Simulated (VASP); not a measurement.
Here is a VASP 6.6.1 calculation.

Contents of POSCAR:

```
AlGaN2
1.0
    2.9225650159      0.0000000000      0.0000000000
    0.0000000000      2.9225650159      0.0000000000
    0.0000000000      0.0000000000      4.1372293906
Al N Ga
1 2 1
Direct
    0.0000000000      0.0000000000      0.0000000000
    0.0000000000      0.0000000000      0.5000000000
    0.5000000000      0.5000000000      0.0000000000
    0.5000000000      0.5000000000      0.5000000000
```

File INCAR.step1:

```
ALGO     = Normal         # electronic algorithm
EDIFF    = 1E-8           # SCF threshold, eV
ENCUT    = 500            # plane-wave cutoff, eV
GGA      = PE             # functional
ISMEAR   = 0              # smearing method
LASPH    = True           # aspherical terms in the spheres
LCHARG   = False          # write CHGCAR
LREAL    = False          # projectors in reciprocal space
LWAVE    = True           # write WAVECAR
NELM     = 60             # most SCF steps
PREC     = Accurate       # precision mode
SIGMA    = 0.01           # smearing width, eV
```

INCAR.step2

```
ALGO     = Exact          # electronic algorithm
EDIFF    = 1E-8           # SCF threshold, eV
ENCUT    = 500            # plane-wave cutoff, eV
GGA      = PE             # functional
ISMEAR   = 0              # smearing method
ISTART   = 1            
LASPH    = True           # aspherical terms in the spheres
LCHARG   = False          # write CHGCAR
LOPTICS  = True           # frequency-dependent dielectric function
LREAL    = False          # projectors in reciprocal space
LWAVE    = True           # write WAVECAR
NBANDS   = 59             # bands
NELM     = 1              # most SCF steps
PREC     = Accurate       # precision mode
SIGMA    = 0.01           # smearing width, eV
```

INCAR.step3

```
ALGO     = EVGW0          # electronic algorithm
EDIFF    = 1E-8           # SCF threshold, eV
ENCUT    = 500            # plane-wave cutoff, eV
ENCUTGW  = 150.0          # cutoff of the response function
GGA      = PE             # functional
ISMEAR   = 0              # smearing method
ISTART   = 1            
LASPH    = True           # aspherical terms in the spheres
LCHARG   = False          # write CHGCAR
LREAL    = False          # projectors in reciprocal space
LWAVE    = False          # write WAVECAR
NBANDS   = 59             # bands
NBANDSGW = 21           
NELMGW   = 1            
NOMEGA   = 96             # frequency points
OMEGAMAX = 20           
PREC     = Accurate       # precision mode
PRECFOCK = Fast         
SIGMA    = 0.01           # smearing width, eV
```

File KPOINTS:

```
k-points
0
Gamma
  6 6 4
```

Potentials or basis: VASP PAW PBE potentials, release 64 (Al_GW, N_GW, Ga_d_GW).

The run is started by

```bash
$ cat potpaw_PBE.64/Al_GW/POTCAR potpaw_PBE.64/N_GW/POTCAR potpaw_PBE.64/Ga_d_GW/POTCAR > POTCAR
$ cp INCAR.step1 INCAR
$ mpirun -np 1 vasp_std > vasp.out
$ cp INCAR.step2 INCAR
$ mpirun -np 1 vasp_std > vasp.out
$ cp INCAR.step3 INCAR
$ mpirun -np 1 vasp_std > vasp.out
```

(1) What does it give for the quasiparticle gap?

(2) What does it give for the least direct quasiparticle gap?

(3) Estimate the band gap of the starting levels on the mesh.

Answers

(1) 2.43 eV.

(2) 3.51 eV.

(3) 1.17 eV.

Caveat: the k points lie up to 0.38 Å⁻¹ apart; bands, screening cutoff and mesh are small and nothing is extrapolated, so the quasiparticle values aren't converged.

Cost: the VASP run behind this (4 atoms in its input) took 32 min (wall time) on one MPI rank of Intel Xeon 8259CL. The host was shared, so the time is rough.
